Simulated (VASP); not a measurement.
Write the native input for VASP 6.6.1 that does the following.

```yaml
Task: relaxation of cell and atoms
Functional: PBE
Potentials_or_basis: VASP PAW PBE potentials, release 64 (Sm_3, O), 4f in core
Cutoff: 600 eV
k_mesh: 12 × 12 × 14
Occupations: gaussian, width 0.1 eV
Spin: no spin polarisation
Dipole_correction: no
Further_INCAR_settings: ALGO = Normal; EDIFF = 1e-07; IBRION = 2; EDIFFG = -0.01; NSW = 100; ISIF = 3
```

The structure of Sm3O lies in POSCAR:

```
Sm3O
1.0
    5.8718325657      0.0000000000      0.0000000000
   -2.9359162828      5.0851561686      0.0000000000
    0.0000000000      0.0000000000      3.4854854520
Sm O
3 1
Direct
    0.5000000000      0.0000000000      0.0000000000
    0.0000000000      0.5000000000      0.0000000000
    0.5000000000      0.5000000000      0.0000000000
    0.0000000000      0.0000000000      0.0000000000
```

The cell was generated, and may not be a known phase.

The input as run:

INCAR

```
SYSTEM = Sm3O
PREC = Accurate
ENCUT = 600
EDIFF = 1E-7
ISMEAR = 0
SIGMA = 0.1
LREAL = .FALSE.
LASPH = .TRUE.
NELM = 200
ALGO = Normal
ISIF = 3
LWAVE = .FALSE.
LCHARG = .FALSE.
GGA = PE
IBRION = 2
NSW = 100
EDIFFG = -0.01
GGA_COMPAT = .FALSE.
NELMIN = 4
LMAXMIX = 6
```

KPOINTS

```
Automatic mesh
0
G
  12 12 14
  0 0 0
```

Potentials or basis: VASP PAW PBE potentials, release 64 (Sm_3, O), 4f in core.

Command:

```sh
$ cat potpaw_PBE.64/Sm_3/POTCAR potpaw_PBE.64/O/POTCAR > POTCAR
$ mpirun -np 1 vasp_std > vasp.out
```

Results of the run:

```yaml
Relaxed_volume: 26.78 Å³/atom
Relaxed_cell: a = 5.865 Å, b = 5.865 Å, c = 3.596 Å, α = 90.00°, β = 90.00°, γ = 120.00°
Space_group_after_relaxing_to_0.1_Å: P6/mmm (No. 191)
Energy_gained_by_relaxing: 5.3 meV/atom
Ionic_steps: 6
Pressure_after_relaxing: 0.0 GPa
Band_gap_on_the_k_mesh: zero (an odd number of electrons rules out a gap without spin polarisation)
```

Caveat: the highest band is partly filled, so the run has too few bands; spin-orbit coupling is left out, which moves the levels of the heavy elements; the 4f electrons are frozen in the core, so they carry no moment and show no levels; the run has no spin polarisation.

Run time: 29 min on 1 thread of Intel(R) Xeon(R) Platinum 8259CL CPU @ 2.50GHz (Skylake/Cascade Lake), on a shared host, peak memory 0.53 GiB.
